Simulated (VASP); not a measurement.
# Mo (Im-3m) in VASP: single point with LDA

Aim: the single point of Mo with LDA.

All numbers are computed with VASP 6.6.1; they aren't measurements. Logs are shortened: lines on timing, memory, paths and dates and some standing lists are left out, and cuts for length are marked.

## 1. The cell of the first run

Symmetry: Im-3m, No. 229, cubic system. The conventional cell has a = 3.111 Å, b = 3.111 Å, c = 3.111 Å, α = 90.00°, β = 90.00°, γ = 90.00°. Mo (site symmetry m-3m) has 14 Mo at 2.69 to 3.11 Å within 3.6 Å.

## 2. Single point, LDA

Contents of INCAR:

```
PREC = Accurate
ENCUT = 500
EDIFF = 1E-6
ISMEAR = 0
SIGMA = 0.1
LREAL = F
LASPH = T
NELM = 120
ALGO = Normal
ISIF = 2
LWAVE = F
LCHARG = T
LELF = T
LVHAR = T
NBANDS = 13
GGA_COMPAT = F
```

Contents of KPOINTS:

```
Automatic mesh
0
Gamma
  18 18 18
```

Contents of POSCAR:

```
Mo
1.0
   -1.5557412011      1.5557412011      1.5557412011
    1.5557412011     -1.5557412011      1.5557412011
    1.5557412011      1.5557412011     -1.5557412011
Mo
1
Direct
    0.0000000000      0.0000000000      0.0000000000
```

Potentials or basis: VASP PAW LDA potentials, release 64 (Mo_sv).

Run with:

```sh
$ cat potpaw_LDA.64/Mo_sv/POTCAR > POTCAR
$ mpirun -np 1 vasp_std > vasp.out
```

OUTCAR:

```text
PREC = Accurate
   ENCUT = 500
   EDIFF = 1E-6
   ISMEAR = 0
   LREAL = F
   LASPH = T
   NELM = 120
   ISIF = 2

 ion  position               nearest neighbor table
   1  0.000  0.000  0.000-

  LATTYP: Found a body centered cubic cell.
 ALAT       =     3.1114824022

  Lattice vectors:

 A1 = (  -1.5557412011,   1.5557412011,   1.5557412011)
 A2 = (   1.5557412011,  -1.5557412011,   1.5557412011)
 A3 = (   1.5557412011,   1.5557412011,  -1.5557412011)

Analysis of symmetry for initial positions (statically):
=====================================================================
 Subroutine PRICEL returns:
 Original cell was already a primitive cell.

 Routine SETGRP: Setting up the symmetry group for a
 body centered cubic supercell.

 Subroutine GETGRP returns: Found 48 space group operations
 (whereof 48 operations were pure point group operations)
 out of a pool of 48 trial point group operations.

The static configuration has the point symmetry O_h .

Analysis of symmetry for dynamics (positions and initial velocities):
=====================================================================
 Subroutine PRICEL returns:
 Original cell was already a primitive cell.

 Routine SETGRP: Setting up the symmetry group for a
 body centered cubic supercell.

 Subroutine GETGRP returns: Found 48 space group operations
 (whereof 48 operations were pure point group operations)
 out of a pool of 48 trial point group operations.

The dynamic configuration has the point symmetry O_h .

 Subroutine INISYM returns: Found 48 space group operations
 (whereof 48 operations are pure point group operations),
 and found     1 'primitive' translations

----------------------------------------------------------------------------------------

                                     Primitive cell

  volume of cell :      15.0616

  direct lattice vectors                    reciprocal lattice vectors
    -1.555741201  1.555741201  1.555741201     0.000000000  0.321390216  0.321390216
     1.555741201 -1.555741201  1.555741201     0.321390216  0.000000000  0.321390216
     1.555741201  1.555741201 -1.555741201     0.321390216  0.321390216  0.000000000

  length of vectors
     2.694622804  2.694622804  2.694622804     0.454514402  0.454514402  0.454514402

  position of ions in fractional coordinates (direct lattice)
     0.000000000  0.000000000  0.000000000

  ion indices of the primitive-cell ions
   primitive index   ion index
                 1           1

----------------------------------------------------------------------------------------

 KPOINTS: Automatic mesh

Automatic generation of k-mesh.
 Grid dimensions read from file:
 generate k-points for:   18   18   18

 Generating k-lattice:

  Cartesian coordinates                     Fractional coordinates (reciprocal lattice)
     0.000000000  0.017855012  0.017855012     0.055555556  0.000000000  0.000000000
     0.017855012  0.000000000  0.017855012     0.000000000  0.055555556  0.000000000
     0.017855012  0.017855012  0.000000000     0.000000000  0.000000000  0.055555556

  Length of vectors
     0.025250800  0.025250800  0.025250800

  Shift w.r.t. Gamma in fractional coordinates (k-lattice)
     0.000000000  0.000000000  0.000000000

 Subroutine IBZKPT returns following result:
 ===========================================

 Found    195 irreducible k-points:

 Following reciprocal coordinates:
            Coordinates               Weight
  0.000000  0.000000  0.000000      1.000000
  0.055556  0.000000  0.000000     12.000000
  0.111111  0.000000  0.000000     12.000000
  0.166667  0.000000  0.000000     12.000000
  0.222222  0.000000  0.000000     12.000000
  0.277778  0.000000  0.000000     12.000000
[... 16 lines left out ...]
  0.333333  0.111111  0.000000     48.000000
  0.388889  0.111111 -0.000000     48.000000
 [... further k-points ...]
   k-points           NKPTS =    195   k-points in BZ     NKDIM =    195   number of bands    NBANDS=     13
   number of dos      NEDOS =    301   number of ions     NIONS =      1
   total plane-waves  NPLWV =   8000
   dimension x,y,z NGX =    20 NGY =   20 NGZ =   20
   dimension x,y,z NGXF=    40 NGYF=   40 NGZF=   40
   ions per type =               1
   NGX,Y,Z   is equivalent  to a cutoff of  12.34, 12.34, 12.34 a.u.
   NGXF,Y,Z  is equivalent  to a cutoff of  24.68, 24.68, 24.68 a.u.
 SYSTEM =  unknown system
   PREC   = accura    normal or accurate (medium, high low for compatibility)
   ISTART =      0    job   : 0-new  1-cont  2-samecut
   ICHARG =      2    charge: 1-file 2-atom 10-const
   ISPIN  =      1    spin polarized calculation?
   LNONCOLLINEAR =      F non collinear calculations
   LSORBIT =      F    spin-orbit coupling
   LASPH  =      T    aspherical Exc in radial PAW
   ENCUT  =  500.0 eV  36.75 Ry    6.06 a.u.   4.91  4.91  4.91*2*pi/ulx,y,z
   NELM   =    120;   NELMIN=  2; NELMDL= -5     # of ELM steps
   EDIFF  = 0.1E-05   stopping-criterion for ELM
   LREAL  =      F    real-space projection
[... 7 lines left out ...]
   TEBEG  =    0.0;   TEEND  =   0.0 temperature during run
   PSTRESS=    0.0 pullay stress
   NELECT =      14.0000    total number of electrons
   NUPDOWN=      -1.0000    fix difference up-down
   EMIN   =  10.00;   EMAX   =-10.00  energy-range for DOS
   EFERMI =   0.00;   METHOD = LEGACY
   ISMEAR =     0;   SIGMA  =   0.10  broadening in eV -4-tet -1-fermi 0-gaus
   EFERMI_NEDOS =   21; number of points for ismear=-14 and -15
   IALGO  =     38    algorithm
   IMIX   =      4    mixing-type and parameters
     AMIX     =   0.40;   BMIX     =  1.00
     AMIX_MAG =   1.60;   BMIX_MAG =  1.00
  volume/ion in A,a.u.               =      15.06       101.64
  Fermi-wavevector in a.u.,A,eV,Ry     =   1.597694  3.019203 34.730569  2.552625
  Thomas-Fermi vector in A             =   2.695260
   LORBIT       =      0    0 simple, 1 ext, 2 COOP (PROOUT), +10 PAW based schemes
   GGA     = CA    functional components
   LHFCALC =     F    Hartree Fock is set to
   AEXX    =    0.0000 exact exchange contribution
   IVDW    =     0    specifies the selected vdW correction
   LEPSILON=     F    determine dielectric tensor
   LRPA    =     F    only Hartree local field effects (RPA)
 non-spin polarized calculation
 Gauss-broadening in eV      SIGMA  =   0.10
  energy-cutoff  :      500.00
  volume of cell :       15.06
 maximum number of plane-waves:       394
   NGX =  9   NGY =  9   NGZ =  9

 number of electron      13.9999996 magnetization

 Free energy of the ion-electron system (eV)
  ---------------------------------------------------
  ext. energy  EPLUGINS =         0.00000000
  ---------------------------------------------------
  free energy    TOTEN  =       -12.13022566 eV

  energy without entropy =      -12.12810885  energy(sigma->0) =      -12.12916725

 E-fermi :  13.1094     XC(G=0): -13.8124

 val. band max:       13.0958047885   @ k =  -0.3889   0.4444   0.2778
 cond. band min:      13.1556352178   @ k =  -0.3333   0.3889   0.2778
 fundamental gap:      0.0598304293
 Fermi energy:        13.1093973178

 k-point     1 :       0.0000    0.0000    0.0000
  band No.  band energies     occupation
      1     -47.8706      2.00000
      2     -21.2185      2.00000
      3     -21.2185      2.00000
      4     -21.2185      2.00000
      5       5.7326      2.00000
      6      11.6271      2.00000
      7      11.6271      2.00000
      8      11.6271      2.00000
      9      14.7693      0.00000
     10      14.7693      0.00000
     11      27.9540      0.00000
     12      27.9540      0.00000
     13      27.9540      0.00000

 k-point     2 :       0.0556    0.0000    0.0000
  band No.  band energies     occupation
      1     -47.8613      2.00000
      2     -21.2705      2.00000
      3     -21.2344      2.00000
      4     -21.2190      2.00000
      5       5.8763      2.00000
      6      11.5447      2.00000
      7      11.6142      2.00000
      8      11.7627      2.00000
      9      14.6444      0.00000
     10      14.7709      0.00000
     11      28.0660      0.00000
     12      28.1961      0.00000
     13      28.2554      0.00000

 k-point     3 :       0.1111    0.0000    0.0000
  band No.  band energies     occupation
      1     -47.8346      2.00000
      2     -21.4186      2.00000
      3     -21.2799      2.00000
      4     -21.2202      2.00000
      5       6.2847      2.00000
      6      11.3160      2.00000
      7      11.5572      2.00000
      8      12.1638      2.00000
      9      14.3718      0.00000
     10      14.7815      0.00000
     11      28.3388      0.00000
     12      28.9013      0.00000
     13      29.0136      0.00000

 k-point     4 :       0.1667    0.0000    0.0000
  band No.  band energies     occupation
      1     -47.7934      2.00000
      2     -21.6412      2.00000
      3     -21.3489      2.00000
      4     -21.2222      2.00000
      5       6.8797      2.00000
      6      10.9879      2.00000
      7      11.4407      2.00000
      8      12.8136      1.99997
      9      14.1644      0.00000
     10      14.8153      0.00000
     11      28.5528      0.00000
     12      29.8026      0.00000
     13      30.0159      0.00000

 k-point     5 :       0.2222    0.0000    0.0000
  band No.  band energies     occupation
      1     -47.7424      2.00000
      2     -21.9078      2.00000
      3     -21.4325      2.00000
      4     -21.2247      2.00000
      5       7.4933      2.00000
      6      10.6161      2.00000
      7      11.3817      2.00000
      8      13.6818      0.00000
      9      14.1566      0.00000
     10      14.8866      0.00000
     11      28.3566      0.00000
     12      29.9784      0.00000
     13      31.4695      0.00000

 k-point     6 :       0.2778    0.0000    0.0000
  band No.  band energies     occupation
      1     -47.6877      2.00000
      2     -22.1843      2.00000
      3     -21.5202      2.00000
      4     -21.2274      2.00000
      5       7.8633      2.00000
      6      10.2511      2.00000
      7      11.6709      2.00000
      8      14.3281      0.00000
      9      14.7202      0.00000
     10      15.0016      0.00000
     11      27.6461      0.00000
     12      29.2404      0.00000
     13      33.1853      0.00000

 k-point     7 :       0.3333    0.0000    0.0000
  band No.  band energies     occupation
      1     -47.6358      2.00000
      2     -22.4379      2.00000
      3     -21.6015      2.00000
      4     -21.2299      2.00000
      5       7.8795      2.00000
      6       9.9322      2.00000
      7      12.4373      2.00000
      8      14.5891      0.00000
      9      15.1516      0.00000
     10      15.8512      0.00000
     11      26.7217      0.00000
     12      27.9901      0.00000
     13      34.6116      0.00000
[... 193 lines left out ...]
 k-point    20 :       0.1667    0.1111   -0.0000
  band No.  band energies     occupation
      1     -47.7224      2.00000
      2     -21.9840      2.00000
      3     -21.4368      2.00000
      4     -21.2830      2.00000
      5       7.8432      2.00000
      6      10.6528      2.00000
      7      10.9238      2.00000
      8      13.8650      0.00000
      9      14.2953      0.00000
     10      15.1630      0.00000
     11      28.9492      0.00000
     12      29.6665      0.00000
     13      31.1047      0.00000

 k-point    21 :       0.2222    0.1111   -0.0000
  band No.  band energies     occupation
      1     -47.6709      2.00000
      2     -22.2196      2.00000
      3     -21.5385      2.00000
      4     -21.2911      2.00000
      5       8.2474      2.00000
      6      10.2960      2.00000
      7      11.1003      2.00000
      8      13.9995      0.00000
      9      15.2541      0.00000
     10      15.4939      0.00000
     11      28.0200      0.00000
     12      29.2051      0.00000
     13      32.2653      0.00000

 k-point    22 :       0.2778    0.1111    0.0000
  band No.  band energies     occupation
      1     -47.6220      2.00000
      2     -22.4346      2.00000
      3     -21.6368      2.00000
      4     -21.2966      2.00000
      5       8.2742      2.00000
      6      10.0021      2.00000
      7      11.7134      2.00000
      8      14.2763      0.00000
      9      15.4428      0.00000
     10      16.6784      0.00000
     11      26.9980      0.00000
     12      28.1286      0.00000
     13      32.7804      0.00000

 k-point    23 :       0.3333    0.1111    0.0000
  band No.  band energies     occupation
      1     -47.5819      2.00000
      2     -22.6064      2.00000
      3     -21.7175      2.00000
      4     -21.3006      2.00000
      5       8.1081      2.00000
      6       9.7863      2.00000
      7      12.5100      2.00000
      8      14.5711      0.00000
      9      15.6306      0.00000
     10      17.8619      0.00000
     11      26.0887      0.00000
     12      26.8878      0.00000
     13      31.4733      0.00000

 k-point    24 :       0.3889    0.1111   -0.0000
  band No.  band energies     occupation
      1     -47.5555      2.00000
      2     -22.7169      2.00000
      3     -21.7701      2.00000
      4     -21.3030      2.00000
      5       7.9510      2.00000
      6       9.6539      2.00000
      7      13.1645      0.43556
      8      14.6970      0.00000
      9      15.9142      0.00000
     10      18.7893      0.00000
     11      25.2690      0.00000
     12      26.0628      0.00000
     13      30.5183      0.00000

 [... further k-points ...]

------------------------ aborting loop because EDIFF is reached ----------------------------------------

  FORCE on cell =-STRESS in cart. coord.  units (eV):
  Direction    XX          YY          ZZ          XY          YZ          ZX
  --------------------------------------------------------------------------------------
  -------------------------------------------------------------------------------------
  Total        0.1119597      0.1119597      0.1119597     -0.0000000     -0.0000000      0.0000000
  in kB       11.9096861     11.9096861     11.9096861     -0.0000000     -0.0000000      0.0000000
  external PRESSURE =      11.9096861 kB  Pullay stress =       0.0000000 kB

 VOLUME and BASIS-vectors are now :
 -----------------------------------------------------------------------------
  energy-cutoff  :      500.00
  volume of cell :       15.06
      direct lattice vectors                 reciprocal lattice vectors
    -1.555741201  1.555741201  1.555741201     0.000000000  0.321390216  0.321390216
     1.555741201 -1.555741201  1.555741201     0.321390216  0.000000000  0.321390216
     1.555741201  1.555741201 -1.555741201     0.321390216  0.321390216  0.000000000

 POSITION                                       TOTAL-FORCE (eV/Angst)
 -----------------------------------------------------------------------------------
      0.00000      0.00000      0.00000         0.000000      0.000000     -0.000000
 -----------------------------------------------------------------------------------
    total drift:                                0.000000     -0.000000     -0.000000

  FREE ENERGIE OF THE ION-ELECTRON SYSTEM (eV)
  ---------------------------------------------------
  free  energy   TOTEN  =       -12.1302256564 eV

  energy  without entropy=      -12.1281088493  energy(sigma->0) =      -12.12916725
```

Run time: 24 s. Hardware: 1 thread of Intel Xeon 8481C, shared host; peak memory 0.14 GiB.

What came out:

- Free energy: -12.1302 eV
- Pressure: 1.2 GPa
- Band gap on the k mesh: zero (bands 7 and 8 overlap by 5.67 eV)

Levels at points of the mesh, in eV from the Fermi level:
| k point | band 3 | band 4 | band 5 | band 6 | band 7 | band 8 | band 9 | band 10 | band 11 | band 12 |
| --- | --- | --- | --- | --- | --- | --- | --- | --- | --- | --- |
| (0.00, 0.00, 0.00) | -34.33 | -34.33 | -7.38 | -1.48 | -1.48 | -1.48 | 1.66 | 1.66 | 14.84 | 14.84 |
| (0.50, 0.00, 0.00) | -34.83 | -34.34 | -5.60 | -3.63 | 1.72 | 1.79 | 2.37 | 5.01 | 12.01 | 12.18 |
| (0.50, 0.50, 0.50) | -35.42 | -35.42 | -5.79 | -5.79 | 4.19 | 4.19 | 4.19 | 9.31 | 9.31 | 9.31 |

The gap in the log of VASP goes by the Fermi energy; the results here count the filled bands.